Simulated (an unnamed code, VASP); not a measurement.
## One calculation of Ti, two programs

```
Ti
1.0
     3.07210    0.00000    0.00000
    -1.53605    2.66052    0.00000
     0.00000    0.00000    5.00950
Ti
2
Direct
  0.33333 0.66667 0.25000
  0.66667 0.33333 0.75000
```

Alike in both runs: task single point; functional r2SCAN; k mesh 18 × 18 × 10; no spin polarisation.

|  | VASP | unnamed code |
| --- | --- | --- |
| version | VASP 6.6.1 | unnamed code |
| potentials or method | VASP PAW PBE potentials, release 64 (Ti_sv) | scalar-relativistic, plane waves, PAW |
| plane-wave cutoff (eV) | 520 | 520 |
| occupations | methfessel-paxton of order 1, width 0.05 eV | cold, width 0.05 eV |
| valence electrons in the cell | 24 | 24 |

The unnamed code gave:

```
gap on the k mesh at the Fermi level (eV)                     : none
pressure (GPa)                                                : -14.6
traceless stress, the component that is largest in VASP (GPa) : -2.06
```

Task: Which values does VASP return?

Result: gap on the k mesh at the Fermi level (eV): none; pressure (GPa): -14.4; traceless stress, the component that is largest in VASP (GPa): -2.08.

VASP's potentials were made for PBE, not for r2SCAN. A gap of «none» marks a metal or a gap that the smearing closes.

How long it took:

|  | VASP | unnamed code |
| --- | --- | --- |
| wall time | not given | 13 s |
| run on | 1 core | 1 thread |
| processor | Intel Xeon 6975P-C (Granite Rapids) | Arm Neoverse V2 |
| launch command | `mpirun -np 1 vasp_std > vasp.out` | `dft run input.yaml --threads 1 --pin off --max-ram 2048MiB --backend cpu --events-out ev --progress --plain --runs-dir out` |

Each time is that of a single run on a host shared with other jobs, which can slow it. A run may also have computed things that aren't shown. The unnamed code was a development build.
